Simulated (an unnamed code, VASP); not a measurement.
**Two plane-wave programs on Ti**

Contents of POSCAR:

```
Ti
1.0
    0.0000000000      2.0249250000      2.0300000000
    2.0350750000      0.0000000000      2.0300000000
    2.0350750000      2.0249250000      0.0000000000
Ti
1
Direct
    0.0000000000      0.0000000000      0.0000000000
```

INCAR.step1

```
SYSTEM = Ti
PREC = Accurate
ENCUT = 520
ISMEAR = 0
SIGMA = 0.15
LREAL = .False.
LASPH = .True.
NELM = 80
NBANDS = 12
GGA = PE
ALGO = Normal
EDIFF = 1E-4
LWAVE = .True.
LCHARG = .False.
```

The input INCAR.step2:

```
SYSTEM = Ti
PREC = Accurate
ENCUT = 520
EDIFF = 1E-6
ISMEAR = 0
SIGMA = 0.15
LREAL = .False.
LASPH = .True.
NELM = 80
ALGO = Normal
ISIF = 2
LWAVE = .False.
LCHARG = .False.
METAGGA = R2SCAN
LMIXTAU = .True.
NBANDS = 12
ISTART = 1
```

Contents of KPOINTS:

```
regular mesh
0
Gamma
  20 20 20
  0 0 0
```

Input for the unnamed code:

```yaml
crystal:
  lattice:
    - [0.0, 2.024925, 2.03]
    - [2.035075, 0.0, 2.03]
    - [2.035075, 2.024925, 0.0]
  atoms:
    - { symbol: Ti, position: [0.0, 0.0, 0.0] }
basis:
  ecutwfc: 500
kpoints:
  mp_grid: { grid: [20, 20, 20] }
hamiltonian:
  xc: r2scan
scf:
  occupations: { method: gaussian, width: 0.15 }
output:
  forces: true
  stress: true
  eigenvalues: true
```

Change from the starting cell: strain +0.0025 x Voigt [1, -1, 0, 0, 0, 0], atoms carried along.

Alike in both runs: task single point; functional r2SCAN; k mesh 20 × 20 × 20; occupations gaussian, width 0.15 eV; no spin polarisation.

|  | VASP | unnamed code |
| --- | --- | --- |
| version | VASP 6.6.1 | unnamed code |
| potentials or method | VASP PAW PBE potentials, release 64 (Ti_sv) | scalar-relativistic, plane waves, PAW |
| plane-wave cutoff (eV) | 520 | 500 |
| valence electrons in the cell | 12 | 12 |

```tsv
	VASP	unnamed code	unnamed code less VASP
gap on the k mesh at the Fermi level (eV)	none	none	-
pressure (GPa)	4.8	4.4	-0.40
traceless stress, the component that is largest in VASP (GPa)	0.09	0.09	-0.001
```

VASP's potentials were made for PBE, not for r2SCAN. A gap of «none» marks a metal or a gap that the smearing closes.

How long it took:

|  | unnamed code | VASP |
| --- | --- | --- |
| wall time | 29 s | not given |
| run on | 1 thread | 1 core |
| processor | Intel Xeon Platinum 8259CL (Skylake/Cascade Lake) | Intel Xeon 8259CL |
| launch command | `dft run input.yaml --threads 1 --pin off --max-ram 2560MiB --backend cpu --events-out ev --progress --plain --runs-dir out` | `mpirun -np 1 vasp_std > vasp.out` |

Each time is that of a single run on a host shared with other jobs, which can slow it. A run may also have computed things that aren't shown. The unnamed code was a development build.
